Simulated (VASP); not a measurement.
# GeI (Fm-3m) in VASP: further runs

Runs on GeI. Level: PBE. Tasks: single point, relaxation of cell and atoms.

All numbers are computed with VASP 6.6.1; they aren't measurements. Logs are shortened: lines on timing, memory, paths and dates and some standing lists are left out, and cuts for length are marked.

## 1. The cell of the first run

Symmetry: Fm-3m, No. 225, cubic system. Conventional cell: a = 6.308 Å, b = 6.308 Å, c = 6.308 Å, α = 90.00°, β = 90.00°, γ = 90.00°. Ge (site symmetry m-3m) has 6 I at 3.15 Å within 4.2 Å. Within 4.2 Å of I (site symmetry m-3m) lie 6 Ge at 3.15 Å.

## 2. Single point, PBE

Input file INCAR:

```
ALGO     = Normal         # electronic algorithm
EDIFF    = 1E-6           # SCF threshold, eV
ENCUT    = 520            # plane-wave cutoff, eV
GGA      = PE             # functional
ISIF     = 2              # what is computed and relaxed
ISMEAR   = 0              # smearing method
LASPH    = True           # aspherical terms in the spheres
LCHARG   = False          # write CHGCAR
LREAL    = False          # projectors in reciprocal space
LWAVE    = False          # write WAVECAR
NBANDS   = 18             # bands
NELM     = 60             # most SCF steps
PREC     = Accurate       # precision mode
SIGMA    = 0.1            # smearing width, eV
```

Input file KPOINTS:

```
k-points
0
Gamma
  16 16 16
```

Input file POSCAR:

```
GeI
1.0
    0.0000000000      3.1539628117      3.1539628117
    3.1539628117      0.0000000000      3.1539628117
    3.1539628117      3.1539628117      0.0000000000
Ge I
1 1
Direct
    0.0000000000      0.0000000000      0.0000000000
    0.5000000000      0.5000000000      0.5000000000
```

Potentials or basis: VASP PAW PBE potentials, release 64 (Ge_d, I).

Started as:

```bash
$ cat potpaw_PBE.64/Ge_d/POTCAR potpaw_PBE.64/I/POTCAR > POTCAR
$ mpirun -np 1 vasp_std > vasp.out
```

OUTCAR:

```text
EDIFF = 1E-6
   ENCUT = 520
   GGA = PE
   ISIF = 2
   ISMEAR = 0
   LASPH = True
   LREAL = False
   NELM = 60
   PREC = Accurate

 ion  position               nearest neighbor table
   1  0.000  0.000  0.000-   2 3.15   2 3.15   2 3.15   2 3.15   2 3.15   2 3.15
   2  0.500  0.500  0.500-   1 3.15   1 3.15   1 3.15   1 3.15   1 3.15   1 3.15

  LATTYP: Found a face centered cubic cell.
 ALAT       =     6.3079256234

  Lattice vectors:

 A1 = (   0.0000000000,   3.1539628117,   3.1539628117)
 A2 = (   3.1539628117,   0.0000000000,   3.1539628117)
 A3 = (   3.1539628117,   3.1539628117,   0.0000000000)

Analysis of symmetry for initial positions (statically):
=====================================================================
 Subroutine PRICEL returns:
 Original cell was already a primitive cell.

 Routine SETGRP: Setting up the symmetry group for a
 face centered cubic supercell.

 Subroutine GETGRP returns: Found 48 space group operations
 (whereof 48 operations were pure point group operations)
 out of a pool of 48 trial point group operations.

The static configuration has the point symmetry O_h .

Analysis of symmetry for dynamics (positions and initial velocities):
=====================================================================
 Subroutine PRICEL returns:
 Original cell was already a primitive cell.

 Routine SETGRP: Setting up the symmetry group for a
 face centered cubic supercell.

 Subroutine GETGRP returns: Found 48 space group operations
 (whereof 48 operations were pure point group operations)
 out of a pool of 48 trial point group operations.

The dynamic configuration has the point symmetry O_h .

 Subroutine INISYM returns: Found 48 space group operations
 (whereof 48 operations are pure point group operations),
 and found     1 'primitive' translations

----------------------------------------------------------------------------------------

                                     Primitive cell

  volume of cell :      62.7480

  direct lattice vectors                    reciprocal lattice vectors
     0.000000000  3.153962812  3.153962812    -0.158530721  0.158530721  0.158530721
     3.153962812  0.000000000  3.153962812     0.158530721 -0.158530721  0.158530721
     3.153962812  3.153962812  0.000000000     0.158530721  0.158530721 -0.158530721

  length of vectors
     4.460376984  4.460376984  4.460376984     0.274583264  0.274583264  0.274583264

  position of ions in fractional coordinates (direct lattice)
     0.000000000  0.000000000  0.000000000
     0.500000000  0.500000000  0.500000000

  ion indices of the primitive-cell ions
   primitive index   ion index
                 1           1
                 2           2

----------------------------------------------------------------------------------------

 KPOINTS: k-points

Automatic generation of k-mesh.
 Grid dimensions read from file:
 generate k-points for:   16   16   16

 Generating k-lattice:

  Cartesian coordinates                     Fractional coordinates (reciprocal lattice)
    -0.009908170  0.009908170  0.009908170     0.062500000  0.000000000  0.000000000
     0.009908170 -0.009908170  0.009908170     0.000000000  0.062500000  0.000000000
     0.009908170  0.009908170 -0.009908170     0.000000000  0.000000000  0.062500000

  Length of vectors
     0.017161454  0.017161454  0.017161454

  Shift w.r.t. Gamma in fractional coordinates (k-lattice)
     0.000000000  0.000000000  0.000000000

 Subroutine IBZKPT returns following result:
 ===========================================

 Found    145 irreducible k-points:

 Following reciprocal coordinates:
            Coordinates               Weight
  0.000000  0.000000  0.000000      1.000000
  0.062500  0.000000  0.000000      8.000000
  0.125000  0.000000  0.000000      8.000000
  0.187500  0.000000  0.000000      8.000000
  0.250000  0.000000  0.000000      8.000000
  0.312500  0.000000  0.000000      8.000000
[... 16 lines left out ...]
 -0.125000  0.062500  0.000000     24.000000
 -0.062500  0.062500  0.000000     12.000000
 [... further k-points ...]
   k-points           NKPTS =    145   k-points in BZ     NKDIM =    145   number of bands    NBANDS=     18
   number of dos      NEDOS =    301   number of ions     NIONS =      2
   total plane-waves  NPLWV =  46656
   dimension x,y,z NGX =    36 NGY =   36 NGZ =   36
   dimension x,y,z NGXF=    72 NGYF=   72 NGZF=   72
   ions per type =               1   1
   NGX,Y,Z   is equivalent  to a cutoff of  13.42, 13.42, 13.42 a.u.
   NGXF,Y,Z  is equivalent  to a cutoff of  26.84, 26.84, 26.84 a.u.
 SYSTEM =  unknown system
   PREC   = accura    normal or accurate (medium, high low for compatibility)
   ISTART =      0    job   : 0-new  1-cont  2-samecut
   ICHARG =      2    charge: 1-file 2-atom 10-const
   ISPIN  =      1    spin polarized calculation?
   LNONCOLLINEAR =      F non collinear calculations
   LSORBIT =      F    spin-orbit coupling
   LASPH  =      T    aspherical Exc in radial PAW
   ENCUT  =  520.0 eV  38.22 Ry    6.18 a.u.   8.29  8.29  8.29*2*pi/ulx,y,z
   NELM   =     60;   NELMIN=  2; NELMDL= -5     # of ELM steps
   EDIFF  = 0.1E-05   stopping-criterion for ELM
   LREAL  =      F    real-space projection
   EDIFFG = 0.1E-04   stopping-criterion for IOM
   NSW    =      0    number of steps for IOM
   IBRION =     -1    ionic relax: 0-MD 1-quasi-New 2-CG
   NFREE  =      0    steps in history (QN), initial steepest desc. (CG)
   ISIF   =      2    stress and relaxation
   ISYM   =      2    0-nonsym 1-usesym 2-fastsym
   POTIM  = 0.5000    time-step for ionic-motion
   TEBEG  =    0.0;   TEEND  =   0.0 temperature during run
   PSTRESS=    0.0 pullay stress
   NELECT =      21.0000    total number of electrons
   NUPDOWN=      -1.0000    fix difference up-down
   EMIN   =  10.00;   EMAX   =-10.00  energy-range for DOS
   EFERMI =   0.00;   METHOD = LEGACY
   ISMEAR =     0;   SIGMA  =   0.10  broadening in eV -4-tet -1-fermi 0-gaus
   EFERMI_NEDOS =   21; number of points for ismear=-14 and -15
   IALGO  =     38    algorithm
   IMIX   =      4    mixing-type and parameters
     AMIX     =   0.40;   BMIX     =  1.00
     AMIX_MAG =   1.60;   BMIX_MAG =  1.00
  volume/ion in A,a.u.               =      31.37       211.72
  Fermi-wavevector in a.u.,A,eV,Ry     =   1.136618  2.147897 17.577387  1.291901
  Thomas-Fermi vector in A             =   2.273324
   LORBIT       =      0    0 simple, 1 ext, 2 COOP (PROOUT), +10 PAW based schemes
   GGA     = PE    functional components
   LHFCALC =     F    Hartree Fock is set to
   AEXX    =    0.0000 exact exchange contribution
   IVDW    =     0    specifies the selected vdW correction
   LEPSILON=     F    determine dielectric tensor
   LRPA    =     F    only Hartree local field effects (RPA)
 non-spin polarized calculation
 Gauss-broadening in eV      SIGMA  =   0.10
  energy-cutoff  :      520.00
  volume of cell :       62.75
 maximum number of plane-waves:      1709
 NGX is ok and might be reduce to    36

 number of electron      20.9999992 magnetization

 Free energy of the ion-electron system (eV)
  ---------------------------------------------------
  ext. energy  EPLUGINS =         0.00000000
  ---------------------------------------------------
  free energy    TOTEN  =        -5.29931887 eV

  energy without entropy =       -5.28641581  energy(sigma->0) =       -5.29286734

 E-fermi :   5.4021     XC(G=0):  -9.1327

 val. band max:        5.4020633161   @ k =  -0.2500   0.2500   0.0000
 cond. band min:       5.4080579902   @ k =   0.4375   0.0625   0.0000
 fundamental gap:      0.0059946741
 Fermi energy:         5.4020944885

 k-point     1 :       0.0000    0.0000    0.0000
  band No.  band energies     occupation
      1     -20.0275      2.00000
      2     -20.0275      2.00000
      3     -20.0254      2.00000
      4     -20.0254      2.00000
      5     -20.0254      2.00000
      6      -9.4029      2.00000
[... 10 lines left out ...]
     17      11.5964      0.00000
     18      11.5964      0.00000

 k-point     2 :       0.0625    0.0000    0.0000
  band No.  band energies     occupation
      1     -20.0276      2.00000
      2     -20.0276      2.00000
      3     -20.0254      2.00000
      4     -20.0254      2.00000
      5     -20.0254      2.00000
      6      -9.3817      2.00000
[... 10 lines left out ...]
     17      11.8096      0.00000
     18      11.8097      0.00000

 k-point     3 :       0.1250    0.0000    0.0000
  band No.  band energies     occupation
      1     -20.0276      2.00000
      2     -20.0276      2.00000
      3     -20.0254      2.00000
      4     -20.0253      2.00000
      5     -20.0253      2.00000
      6      -9.3199      2.00000
[... 10 lines left out ...]
     17      12.3826      0.00000
     18      12.3839      0.00000

 k-point     4 :       0.1875    0.0000    0.0000
  band No.  band energies     occupation
      1     -20.0277      2.00000
      2     -20.0277      2.00000
      3     -20.0253      2.00000
      4     -20.0251      2.00000
      5     -20.0251      2.00000
      6      -9.2228      2.00000
[... 375 lines left out ...]
      4     -20.0251      2.00000
      5     -20.0249      2.00000
      6      -9.1682      2.00000
[... 10 lines left out ...]
     17      12.6856      0.00000
     18      13.9629      0.00000

 k-point    23 :      -0.1250    0.0625    0.0000
  band No.  band energies     occupation
      1     -20.0278      2.00000
      2     -20.0276      2.00000
      3     -20.0254      2.00000
      4     -20.0252      2.00000
      5     -20.0251      2.00000
      6      -9.2736      2.00000
[... 10 lines left out ...]
     17      12.0394      0.00000
     18      13.1144      0.00000

 k-point    24 :      -0.0625    0.0625    0.0000
  band No.  band energies     occupation
      1     -20.0276      2.00000
      2     -20.0275      2.00000
      3     -20.0254      2.00000
      4     -20.0253      2.00000
      5     -20.0253      2.00000
      6      -9.3470      2.00000
[... 10 lines left out ...]
     17      11.7313      0.00000
     18      12.3644      0.00000

 [... further k-points ...]

------------------------ aborting loop because EDIFF is reached ----------------------------------------

  FORCE on cell =-STRESS in cart. coord.  units (eV):
  Direction    XX          YY          ZZ          XY          YZ          ZX
  --------------------------------------------------------------------------------------
  -------------------------------------------------------------------------------------
  Total       -0.0212610     -0.0212610     -0.0212610     -0.0000000     -0.0000000     -0.0000000
  in kB       -0.5428689     -0.5428689     -0.5428689     -0.0000000     -0.0000000     -0.0000000
  external PRESSURE =      -0.5428689 kB  Pullay stress =       0.0000000 kB

 VOLUME and BASIS-vectors are now :
 -----------------------------------------------------------------------------
  energy-cutoff  :      520.00
  volume of cell :       62.75
      direct lattice vectors                 reciprocal lattice vectors
     0.000000000  3.153962812  3.153962812    -0.158530721  0.158530721  0.158530721
     3.153962812  0.000000000  3.153962812     0.158530721 -0.158530721  0.158530721
     3.153962812  3.153962812  0.000000000     0.158530721  0.158530721 -0.158530721

 POSITION                                       TOTAL-FORCE (eV/Angst)
 -----------------------------------------------------------------------------------
      0.00000      0.00000      0.00000        -0.000000      0.000000      0.000000
      3.15396      3.15396      3.15396         0.000000     -0.000000     -0.000000
 -----------------------------------------------------------------------------------
    total drift:                               -0.000000      0.000000      0.000000

  FREE ENERGIE OF THE ION-ELECTRON SYSTEM (eV)
  ---------------------------------------------------
  free  energy   TOTEN  =        -5.2993188663 eV

  energy  without entropy=       -5.2864158104  energy(sigma->0) =       -5.29286734
```

It took 1.9 min on 1 thread of Intel Xeon 8259CL, shared host; peak memory 0.32 GiB.

Results:

```
Free energy            : -5.2993 eV
Pressure               : -0.1 GPa
Band gap on the k mesh : zero (an odd number of electrons rules out a gap without spin polarisation)
```

Levels at points of the mesh, in eV from the Fermi level:
```csv
k point,band 7,band 8,band 9,band 10,band 11,band 12,band 13,band 14
"(0.00, 0.00, 0.00)",-7.20,-3.59,-3.59,-3.59,1.92,1.92,1.92,4.51
"(0.50, 0.00, 0.00)",-9.28,-3.48,-3.48,-2.27,-0.84,-0.30,-0.30,7.05
"(0.50, 0.50, 0.00)",-8.03,-6.21,-4.76,-4.76,2.13,2.91,2.91,3.84
```

Caveat: spin-orbit coupling is left out, which moves the levels of the heavy elements; an odd number of electrons without spin polarisation forces a metal; a magnetic or distorted state may lie lower.

## 3. Relaxation of cell and atoms, PBE

This run uses another cell than the first one, of 30.59 Å³/atom.

Input file INCAR:

```
ALGO = Normal
EDIFF = 1E-6
EDIFFG = -0.01
ENCUT = 600
GGA = PE
IBRION = 2
ISIF = 3
ISMEAR = 0
LASPH = T
LCHARG = F
LREAL = F
LWAVE = F
NELM = 100
NSW = 100
PREC = Accurate
SIGMA = 0.1
```

KPOINTS is that of step 2.

Input file POSCAR:

```
GeI
1.0
    0.0000000000      3.1274409165      3.1274409165
    3.1274409165      0.0000000000      3.1274409165
    3.1274409165      3.1274409165      0.0000000000
Ge I
1 1
Direct
    0.0000000000      0.0000000000      0.0000000000
    0.5000000000      0.5000000000      0.5000000000
```

Potentials or basis: VASP PAW PBE potentials, release 64 (Ge_d, I).

Started as:

```bash
$ cat potpaw_PBE.64/Ge_d/POTCAR potpaw_PBE.64/I/POTCAR > POTCAR
$ mpirun -np 1 vasp_std > vasp.out
```

Wall time 3 min (1 thread of Intel Xeon 8259CL, shared host); peak memory 0.34 GiB.

It converged, with:

| Item | Value |
| --- | --- |
| Free energy | -5.2992 eV |
| Relaxed volume | 31.27 Å³/atom |
| Relaxed cell | a = 4.456 Å, b = 4.456 Å, c = 4.456 Å, α = 60.00°, β = 60.00°, γ = 60.00° |
| Space group after relaxing (to 0.1 Å) | Fm-3m (No. 225) |
| Energy gained by relaxing | 1.9 meV/atom |
| Ionic steps | 2 |
| Pressure after relaxing | 0.0 GPa |
| Band gap on the k mesh | zero (an odd number of electrons rules out a gap without spin polarisation) |

Step by step:
| step | energy change (eV) | largest force (eV/Å) | pressure (GPa) | volume (Å³) |
| --- | --- | --- | --- | --- |
| 1 | 0.0000 | 0.0000 | 0.80 | 61.18 |
| 2 | -0.0037 | 0.0000 | -0.05 | 62.54 |

Final structure:
```
Ge I
1.0
     0.00000    3.15053    3.15053
     3.15053    0.00000    3.15053
     3.15053    3.15053    0.00000
Ge I
1 1
Direct
  0.00000 0.00000 0.00000
  0.50000 0.50000 0.50000
```

Levels at points of the mesh, in eV from the Fermi level:
```
           k point  band 7  band 8  band 9  band 10  band 11  band 12  band 13  band 14
(0.00, 0.00, 0.00)   -7.19   -3.60   -3.60    -3.60     1.93     1.93     1.93     4.51
(0.50, 0.00, 0.00)   -9.29   -3.49   -3.49    -2.26    -0.84    -0.31    -0.31     7.06
(0.50, 0.50, 0.00)   -8.03   -6.23   -4.78    -4.78     2.12     2.92     2.92     3.86
```

Caveat: spin-orbit coupling is left out, which moves the levels of the heavy elements; an odd number of electrons without spin polarisation forces a metal; a magnetic or distorted state may lie lower.
